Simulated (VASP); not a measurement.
# Sb in VASP: notebook

The runs below take Sb through single point, with LDA.

Everything below comes from runs of VASP 6.6.1. Logs are shortened: lines on timing, memory, paths and dates and some standing lists are left out, and cuts for length are marked.

## Step 1: The cell of the first run

Symmetry: P6_3/mmc, No. 194, hexagonal system. Conventional cell: a = 3.420 Å, b = 3.420 Å, c = 5.577 Å, α = 90.00°, β = 90.00°, γ = 120.00°. Sb (site symmetry -6m2) has 12 Sb at 3.42 Å within 4.5 Å.

This isn't the form of Sb at room conditions, which is rhombohedral.

## Step 2: Single point, LDA

Contents of INCAR:

```
  PREC = Accurate
  ENCUT = 500
  EDIFF = 1E-6
  ISMEAR = 0
  SIGMA = 0.02
  LREAL = F
  LASPH = T
  NELM = 120
  ALGO = Normal
  ISIF = 2
  LWAVE = F
  LCHARG = F
  GGA = CA
  NBANDS = 12
  GGA_COMPAT = F
```

Contents of KPOINTS:

```
Automatic mesh
0
Gamma
  14 14 8
```

Contents of POSCAR:

```
Sb
1.0
    3.4203242672      0.0000000000      0.0000000000
   -1.7101621336      2.9620877046      0.0000000000
    0.0000000000      0.0000000000      5.5774459394
Sb
2
Direct
    0.6666666667      0.3333333333      0.7500000000
    0.3333333333      0.6666666667      0.2500000000
```

Potentials or basis: VASP PAW LDA potentials, release 64 (Sb).

Launch:

```sh
$ cat potpaw_LDA.64/Sb/POTCAR > POTCAR
$ mpirun -np 1 vasp_std > vasp.out
```

OUTCAR:

```text
PREC = Accurate
   ENCUT = 500
   EDIFF = 1E-6
   ISMEAR = 0
   LREAL = F
   LASPH = T
   NELM = 120
   ISIF = 2
   GGA = CA

 ion  position               nearest neighbor table
   1  0.667  0.333  0.750-   2 3.42   2 3.42   2 3.42   2 3.42   2 3.42   2 3.42
   2  0.333  0.667  0.250-   1 3.42   1 3.42   1 3.42   1 3.42   1 3.42   1 3.42

  LATTYP: Found a hexagonal cell.
 ALAT       =     3.4203242672
 C/A-ratio  =     1.6306775334

  Lattice vectors:

 A1 = (   3.4203242672,   0.0000000000,   0.0000000000)
 A2 = (  -1.7101621336,   2.9620877046,   0.0000000000)
 A3 = (   0.0000000000,   0.0000000000,   5.5774459394)

Analysis of symmetry for initial positions (statically):
=====================================================================
 Subroutine PRICEL returns:
 Original cell was already a primitive cell.

 Routine SETGRP: Setting up the symmetry group for a
 hexagonal supercell.

 Subroutine GETGRP returns: Found 24 space group operations
 (whereof 12 operations were pure point group operations)
 out of a pool of 24 trial point group operations.

The static configuration has the point symmetry D_3d.
 The point group associated with its full space group is D_6h.

Analysis of symmetry for dynamics (positions and initial velocities):
=====================================================================
 Subroutine PRICEL returns:
 Original cell was already a primitive cell.

 Routine SETGRP: Setting up the symmetry group for a
 hexagonal supercell.

 Subroutine GETGRP returns: Found 24 space group operations
 (whereof 12 operations were pure point group operations)
 out of a pool of 24 trial point group operations.

The dynamic configuration has the point symmetry D_3d.
 The point group associated with its full space group is D_6h.

 Subroutine INISYM returns: Found 24 space group operations
 (whereof 12 operations are pure point group operations),
 and found     1 'primitive' translations

----------------------------------------------------------------------------------------

                                     Primitive cell

  volume of cell :      56.5068

  direct lattice vectors                    reciprocal lattice vectors
     3.420324267  0.000000000  0.000000000     0.292369940  0.168799863  0.000000000
    -1.710162134  2.962087705  0.000000000     0.000000000  0.337599727  0.000000000
     0.000000000  0.000000000  5.577445939     0.000000000  0.000000000  0.179293535

  length of vectors
     3.420324267  3.420324267  5.577445939     0.337599727  0.337599727  0.179293535

  position of ions in fractional coordinates (direct lattice)
     0.666666667  0.333333333  0.750000000
     0.333333333  0.666666667  0.250000000

  ion indices of the primitive-cell ions
   primitive index   ion index
                 1           1
                 2           2

----------------------------------------------------------------------------------------

 KPOINTS: Automatic mesh

Automatic generation of k-mesh.
 Grid dimensions read from file:
 generate k-points for:   14   14    8

 Generating k-lattice:

  Cartesian coordinates                     Fractional coordinates (reciprocal lattice)
     0.020883567  0.012057133  0.000000000     0.071428571  0.000000000  0.000000000
     0.000000000  0.024114266  0.000000000     0.000000000  0.071428571  0.000000000
     0.000000000  0.000000000  0.022411692     0.000000000  0.000000000  0.125000000

  Length of vectors
     0.024114266  0.024114266  0.022411692

  Shift w.r.t. Gamma in fractional coordinates (k-lattice)
     0.000000000  0.000000000  0.000000000

 Subroutine IBZKPT returns following result:
 ===========================================

 Found    120 irreducible k-points:

 Following reciprocal coordinates:
            Coordinates               Weight
  0.000000  0.000000  0.000000      1.000000
  0.071429 -0.000000  0.000000      6.000000
  0.142857  0.000000  0.000000      6.000000
  0.214286 -0.000000  0.000000      6.000000
  0.285714  0.000000  0.000000      6.000000
  0.357143 -0.000000  0.000000      6.000000
[... 16 lines left out ...]
  0.285714  0.285714  0.000000      6.000000
  0.357143  0.285714  0.000000      6.000000
 [... further k-points ...]
   k-points           NKPTS =    120   k-points in BZ     NKDIM =    120   number of bands    NBANDS=     12
   number of dos      NEDOS =    301   number of ions     NIONS =      2
   total plane-waves  NPLWV =  32928
   dimension x,y,z NGX =    28 NGY =   28 NGZ =   42
   dimension x,y,z NGXF=    56 NGYF=   56 NGZF=   84
   ions per type =               2
   NGX,Y,Z   is equivalent  to a cutoff of  13.61, 13.61, 12.52 a.u.
   NGXF,Y,Z  is equivalent  to a cutoff of  27.22, 27.22, 25.04 a.u.
 SYSTEM =  unknown system
   PREC   = accura    normal or accurate (medium, high low for compatibility)
   ISTART =      0    job   : 0-new  1-cont  2-samecut
   ICHARG =      2    charge: 1-file 2-atom 10-const
   ISPIN  =      1    spin polarized calculation?
   LNONCOLLINEAR =      F non collinear calculations
   LSORBIT =      F    spin-orbit coupling
   LASPH  =      T    aspherical Exc in radial PAW
   ENCUT  =  500.0 eV  36.75 Ry    6.06 a.u.   6.24  6.24 10.17*2*pi/ulx,y,z
   NELM   =    120;   NELMIN=  2; NELMDL= -5     # of ELM steps
   EDIFF  = 0.1E-05   stopping-criterion for ELM
   LREAL  =      F    real-space projection
   EDIFFG = 0.1E-04   stopping-criterion for IOM
   NSW    =      0    number of steps for IOM
   IBRION =     -1    ionic relax: 0-MD 1-quasi-New 2-CG
   NFREE  =      0    steps in history (QN), initial steepest desc. (CG)
   ISIF   =      2    stress and relaxation
   ISYM   =      2    0-nonsym 1-usesym 2-fastsym
   POTIM  = 0.5000    time-step for ionic-motion
   TEBEG  =    0.0;   TEEND  =   0.0 temperature during run
   PSTRESS=    0.0 pullay stress
   NELECT =      10.0000    total number of electrons
   NUPDOWN=      -1.0000    fix difference up-down
   EMIN   =  10.00;   EMAX   =-10.00  energy-range for DOS
   EFERMI =   0.00;   METHOD = LEGACY
   ISMEAR =     0;   SIGMA  =   0.02  broadening in eV -4-tet -1-fermi 0-gaus
   EFERMI_NEDOS =   21; number of points for ismear=-14 and -15
   IALGO  =     38    algorithm
   IMIX   =      4    mixing-type and parameters
     AMIX     =   0.40;   BMIX     =  1.00
     AMIX_MAG =   1.60;   BMIX_MAG =  1.00
  volume/ion in A,a.u.               =      28.25       190.66
  Fermi-wavevector in a.u.,A,eV,Ry     =   0.919125  1.736895 11.494080  0.844791
  Thomas-Fermi vector in A             =   2.044284
   LORBIT       =      0    0 simple, 1 ext, 2 COOP (PROOUT), +10 PAW based schemes
   GGA     = CA    functional components
   LHFCALC =     F    Hartree Fock is set to
   AEXX    =    0.0000 exact exchange contribution
   IVDW    =     0    specifies the selected vdW correction
   LEPSILON=     F    determine dielectric tensor
   LRPA    =     F    only Hartree local field effects (RPA)
 non-spin polarized calculation
 Gauss-broadening in eV      SIGMA  =   0.02
  energy-cutoff  :      500.00
  volume of cell :       56.51
 maximum number of plane-waves:      1460
 NGX is ok and might be reduce to    28

 number of electron      10.0000001 magnetization

 Free energy of the ion-electron system (eV)
  ---------------------------------------------------
  ext. energy  EPLUGINS =         0.00000000
  ---------------------------------------------------
  free energy    TOTEN  =        -9.05098632 eV

  energy without entropy =       -9.05055116  energy(sigma->0) =       -9.05076874

 E-fermi :   7.7763     XC(G=0): -10.1668

 val. band max:        7.7725040857   @ k =   0.3571   0.2143   0.1250
 cond. band min:       7.8196883700   @ k =   0.2857   0.2143   0.2500
 fundamental gap:      0.0471842843
 Fermi energy:         7.7763359706

 k-point     1 :       0.0000    0.0000    0.0000
  band No.  band energies     occupation
      1      -4.7907      2.00000
      2      -1.3180      2.00000
      3       2.2963      2.00000
      4      11.0609      0.00000
      5      11.0609      0.00000
      6      12.5645      0.00000
      7      12.5645      0.00000
      8      12.7559      0.00000
      9      15.2132      0.00000
     10      16.6171      0.00000
     11      17.3554      0.00000
     12      17.3554      0.00000

 k-point     2 :       0.0714   -0.0000    0.0000
  band No.  band energies     occupation
      1      -4.7056      2.00000
      2      -1.2450      2.00000
      3       2.3857      2.00000
      4      10.2098      0.00000
      5      10.7499      0.00000
      6      12.0971      0.00000
      7      12.6223      0.00000
      8      12.6697      0.00000
      9      15.6168      0.00000
     10      16.3014      0.00000
     11      17.4179      0.00000
     12      17.5989      0.00000

 k-point     3 :       0.1429    0.0000    0.0000
  band No.  band energies     occupation
      1      -4.4512      2.00000
      2      -1.0309      2.00000
      3       2.6523      2.00000
      4       8.5663      0.00000
      5      10.1203      0.00000
      6      10.9452      0.00000
      7      12.3417      0.00000
      8      12.5303      0.00000
      9      14.8132      0.00000
     10      16.9596      0.00000
     11      17.0931      0.00000
     12      17.8046      0.00000
[... 286 lines left out ...]
 k-point    23 :       0.2857    0.2857    0.0000
  band No.  band energies     occupation
      1      -1.1465      2.00000
      2       0.0996      2.00000
      3       3.9327      2.00000
      4       4.8834      2.00000
      5       6.1390      2.00000
      6       6.4072      2.00000
      7       7.4226      2.00000
      8       7.9764      0.00000
      9      11.8465      0.00000
     10      18.0685      0.00000
     11      18.4046      0.00000
     12      19.1208      0.00000

 k-point    24 :       0.3571    0.2857    0.0000
  band No.  band energies     occupation
      1      -0.6543      2.00000
      2      -0.1903      2.00000
      3       3.6687      2.00000
      4       5.4769      2.00000
      5       5.7053      2.00000
      6       6.7137      2.00000
      7       7.0972      2.00000
      8       7.4251      2.00000
      9      11.6046      0.00000
     10      18.1795      0.00000
     11      19.6429      0.00000
     12      19.8233      0.00000

 [... further k-points ...]
[... 5 lines left out ...]
  --------------------------------------------------------------------------------------
  -------------------------------------------------------------------------------------
  Total       -1.8842017     -1.8842017     -1.8626961      0.0000000      0.0000000      0.0000000
  in kB      -53.4241252    -53.4241252    -52.8143592      0.0000000      0.0000000      0.0000000
  external PRESSURE =     -53.2208699 kB  Pullay stress =       0.0000000 kB

 VOLUME and BASIS-vectors are now :
 -----------------------------------------------------------------------------
  energy-cutoff  :      500.00
  volume of cell :       56.51
      direct lattice vectors                 reciprocal lattice vectors
     3.420324267  0.000000000  0.000000000     0.292369940  0.168799863  0.000000000
    -1.710162134  2.962087705  0.000000000     0.000000000  0.337599727  0.000000000
     0.000000000  0.000000000  5.577445939     0.000000000  0.000000000  0.179293535

 POSITION                                       TOTAL-FORCE (eV/Angst)
 -----------------------------------------------------------------------------------
      1.71016      0.98736      4.18308        -0.000000     -0.000000      0.000000
     -0.00000      1.97473      1.39436         0.000000      0.000000      0.000000
 -----------------------------------------------------------------------------------
    total drift:                               -0.000000      0.000000      0.000000

  FREE ENERGIE OF THE ION-ELECTRON SYSTEM (eV)
  ---------------------------------------------------
  free  energy   TOTEN  =        -9.0509863168 eV

  energy  without entropy=       -9.0505511647  energy(sigma->0) =       -9.05076874
```

It used 37 s of CPU time on 1 thread of Intel(R) Xeon(R) Processor (Emerald Rapids), on a shared host.

Results:

```
Free energy            : -9.0510 eV
Pressure               : -5.3 GPa
Band gap on the k mesh : zero (bands 5 and 6 overlap by 6.80 eV)
```

Caveat: the cell stands under tension; spin-orbit coupling is left out, which moves the levels of the heavy elements.

## Step 3: Single point, LDA

This run uses another cell than the first one, of 26.65 Å³/atom.

Contents of INCAR:

```
  ALGO = Normal
  EDIFF = 1E-6
  ENCUT = 500
  GGA_COMPAT = False
  ISIF = 2
  ISMEAR = 0
  LASPH = True
  LCHARG = False
  LREAL = False
  LWAVE = False
  NBANDS = 12
  NELM = 120
  PREC = Accurate
  SIGMA = 0.02
```

Contents of KPOINTS:

```
k-points
0
Gamma
  14 14 8
```

Contents of POSCAR:

```
Sb
1.0
    3.3545324186      0.0000000000      0.0000000000
   -1.6772662093      2.9051102923      0.0000000000
    0.0000000000      0.0000000000      5.4701606500
Sb
2
Direct
    0.6666666667      0.3333333333      0.7682809987
    0.3333333333      0.6666666667      0.2500000000
```

Potentials or basis: VASP PAW LDA potentials, release 64 (Sb).

Launch:

```sh
$ cat potpaw_LDA.64/Sb/POTCAR > POTCAR
$ mpirun -np 1 vasp_std > vasp.out
```

It took 37 s on 1 thread of Intel Xeon 8481C, shared host; peak memory 0.2 GiB.

Results (log left out):

```
Free energy            : -9.1259 eV
Pressure               : -2.2 GPa
Largest force          : 0.065 eV/Å
Band gap on the k mesh : zero (bands 5 and 6 overlap by 6.97 eV)
```

Forces in eV/Å, atoms in the order of the input:
```
Sb   0.000  0.000 -0.065
Sb   0.000  0.000  0.065
```

Stress tensor (GPa, compression positive):
```
-2.38  0.00  0.00
 0.00 -2.38  0.00
 0.00  0.00 -1.73
```

Levels at points of the mesh, in eV from the Fermi level:
```csv
k point,band 3,band 4,band 5,band 6,band 7,band 8
"(0.00, 0.00, 0.00)",-5.82,3.53,3.53,5.18,5.18,5.44
"(0.50, 0.00, 0.00)",-4.36,-3.09,-2.24,-0.10,0.33,3.64
"(0.00, 0.00, 0.50)",-1.03,-0.53,4.20,4.20,4.49,4.49
"(0.50, 0.00, 0.50)",-5.46,-5.21,1.35,1.70,1.83,1.88
```

Caveat: spin-orbit coupling is left out, which moves the levels of the heavy elements.

The gap in the log of VASP goes by the Fermi energy; the results here count the filled bands.